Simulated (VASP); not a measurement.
Here is a VASP 6.6.1 calculation.

The input INCAR:

```
ALGO = Normal
DIPOL = 0.5 0.5 0.422
EDIFF = 1E-6
ENCUT = 400
GGA_COMPAT = F
IDIPOL = 3
ISIF = 2
ISMEAR = 0
LASPH = T
LCHARG = F
LDIPOL = T
LREAL = F
LWAVE = F
NBANDS = 20
NELM = 120
NELMDL = -8
PREC = Accurate
SIGMA = 0.04
```

Contents of KPOINTS:

```
k-points
0
Gamma
  12 12 1
```

The input POSCAR:

```
Te2Mo
1.0
    3.4018032819      0.0000000000      0.0000000000
   -1.7009016410      2.9460480608      0.0000000000
    0.0000000000      0.0000000000     21.6200000000
Te Mo
2 1
Direct
    0.6666666667      0.3333333333      0.3380559107
    0.6666666667      0.3333333333      0.5066325071
    0.3333333333      0.6666666667      0.4222675177
```

Potentials or basis: VASP PAW LDA potentials, release 64 (Te, Mo_sv).

Command:

```sh
$ cat potpaw_LDA.64/Te/POTCAR potpaw_LDA.64/Mo_sv/POTCAR > POTCAR
$ mpirun -np 1 vasp_std > vasp.out
```

Q: What does it give for the largest force?

A: 0.058 eV/Å.

Q: Estimate the band gap on the k mesh.

A: 1.21 eV (least direct gap 1.42 eV).

Forces in eV/Å, atoms in the order of the input:
```
Te   0.000  0.000 -0.058
Te   0.000  0.000  0.019
Mo   0.000  0.000  0.039
```

Caveat: spin-orbit coupling is left out, which moves the levels of the heavy elements.

The LDA single point behind this (3 atoms in its input) needed 35 s of wall time on one MPI rank of Intel Xeon 6975P-C (Granite Rapids). The host was shared with other jobs, which can slow a run.
